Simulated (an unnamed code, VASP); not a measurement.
## Two plane-wave programs on ZrS

```
Zr S
1.0
     0.00000    2.59203    2.70402
     2.45408    0.00000    2.70402
     2.45408    2.59203    0.00000
Zr S
1 1
Direct
  0.00000 0.00000 0.00000
  0.50000 0.50000 0.50000
```

Change from the starting cell: strain +e along x and -e along y -0.0267, strain +e along z and -e/2 along x and y +0.0467.

Alike in both runs: task single point; functional PBEsol; k mesh 16 × 16 × 16; occupations gaussian, width 0.15 eV; no spin polarisation.

|  | VASP | unnamed code |
| --- | --- | --- |
| version | VASP 6.6.1 | unnamed code |
| potentials or method | VASP PAW PBE potentials, release 64 (Zr_sv, S) | scalar-relativistic, plane waves, PAW |
| plane-wave cutoff (eV) | 520 | 420 |
| valence electrons in the cell | 18 | 18 |

The unnamed code gave:

| Property | Result |
| --- | --- |
| gap on the k mesh at the Fermi level (eV) | none |
| pressure (GPa) | 3.3 |
| traceless stress, the component that is largest in VASP (GPa) | 17.70 |

Problem. Which values does VASP return?

Solution. gap on the k mesh at the Fermi level (eV): none; pressure (GPa): 3.5; traceless stress, the component that is largest in VASP (GPa): 17.79.

VASP's potentials were made for PBE, not for PBEsol, and the unnamed code warns of the same on its side. A gap of «none» marks a metal or a gap that the smearing closes.

Run times:

|  | VASP | unnamed code |
| --- | --- | --- |
| wall time | not given | 36 s |
| run on | 1 core | 1 thread |
| processor | Intel Xeon Platinum 8259CL (Skylake/Cascade Lake) | Arm Neoverse N1 |
| launch command | `mpirun -np 1 vasp_std > vasp.out` | `dft run input.yaml --threads 1 --pin off --max-ram 2048MiB --backend cpu --events-out ev --progress --plain --runs-dir out` |

Each time is that of a single run on a host shared with other jobs, which can slow it. A time includes anything else that the run computed. The unnamed code was a development build.
